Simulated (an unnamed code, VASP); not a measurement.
## One calculation of Sr2TeO, two programs

Contents of INCAR:

```
SYSTEM = Sr2TeO
  ALGO = Normal
  EDIFF = 1E-7
  EDIFFG = -0.04
  ENCUT = 600
  GGA = PE
  IBRION = 2
  ISIF = 3
  ISMEAR = 0
  LASPH = .True.
  LCHARG = .False.
  LREAL = .False.
  LWAVE = .False.
  NELM = 60
  NSW = 90
  PREC = Accurate
  SIGMA = 0.1
```

KPOINTS

```
k-points
0
Gamma
  6 6 4
  0 0 0
```

The input POSCAR:

```
Sr2TeO
1.0
    3.8496809900      0.0000000000      0.0000000000
   -1.9248404900      3.3339215300      0.0000000000
    0.0000000000      0.0000000000      5.9670055300
Sr Te O
2 1 1
Direct
    0.0000000000      0.0000000000      0.7500000000
    0.0000000000      0.0000000000      0.2500000000
    0.3333333300      0.6666666700      0.0000000000
    0.6666666700      0.3333333300      0.5000000000
```

Input for the unnamed code:

```yaml
crystal:
  lattice:
    - [3.84968099, 0.0, 0.0]
    - [-1.92484049, 3.33392153, 0.0]
    - [0.0, 0.0, 5.96700553]
  atoms:
    - { symbol: Sr, position: [0.0, 0.0, 0.75] }
    - { symbol: Sr, position: [0.0, 0.0, 0.25] }
    - { symbol: Te, position: [0.33333333, 0.66666667, 0.0] }
    - { symbol: O, position: [0.66666667, 0.33333333, 0.5] }
basis:
  ecutwfc: 420
kpoints:
  mp_grid: { grid: [6, 6, 4] }
hamiltonian:
  xc: pbe
scf:
  occupations: { method: gaussian, width: 0.1 }
  lower_state_search: "off"
output:
  forces: true
  stress: true
  eigenvalues: true
relax:
  adjacent_minimum: "off"
  f_tol: 0.04
  max_steps: 70
  cell: { stress_tol: 0.4 }
```

Alike in both runs: task relaxation of cell and atoms; functional PBE; k mesh 6 × 6 × 4; occupations gaussian, width 0.1 eV; no spin polarisation.

|  | VASP | unnamed code |
| --- | --- | --- |
| version | VASP 6.6.1 | unnamed code |
| potentials or method | VASP PAW PBE potentials, release 64 (Sr_sv, Te, O), cutoff 600 eV | scalar-relativistic, plane waves, PAW |
| valence electrons in the cell | 32 | 42 |

VASP gave:

- gap on the k mesh at the Fermi level, each at its own relaxed structure (eV): 0.66
- relaxed volume (Å³/atom): 26.85
- relaxed cell length with the largest relative difference (Å): 7.486

Question: Estimate the unnamed code's values.

Answer: gap on the k mesh at the Fermi level, each at its own relaxed structure (eV): 0.61; relaxed volume (Å³/atom): 26.95; relaxed cell length with the largest relative difference (Å): 7.525.

VASP's potentials hold 32 valence electrons a cell and the unnamed code's 42, so a difference there can come from the potentials and not from the codes.

Spin-orbit coupling is off throughout. Noted on VASP's run: the volume moved by over 15 %.

Time and hardware:

- unnamed code: 41 s of wall time on 1 thread of an Intel Xeon Platinum 8488C (Sapphire Rapids), started by `dft run input.yaml --threads 1 --pin off --max-ram 2048MiB --backend cpu --events-out ev --progress --plain --runs-dir out`.

Each time is that of a single run on a shared host, so it is rough. The unnamed code's time covers its whole relaxation, of 10 steps. The unnamed code was a development build.
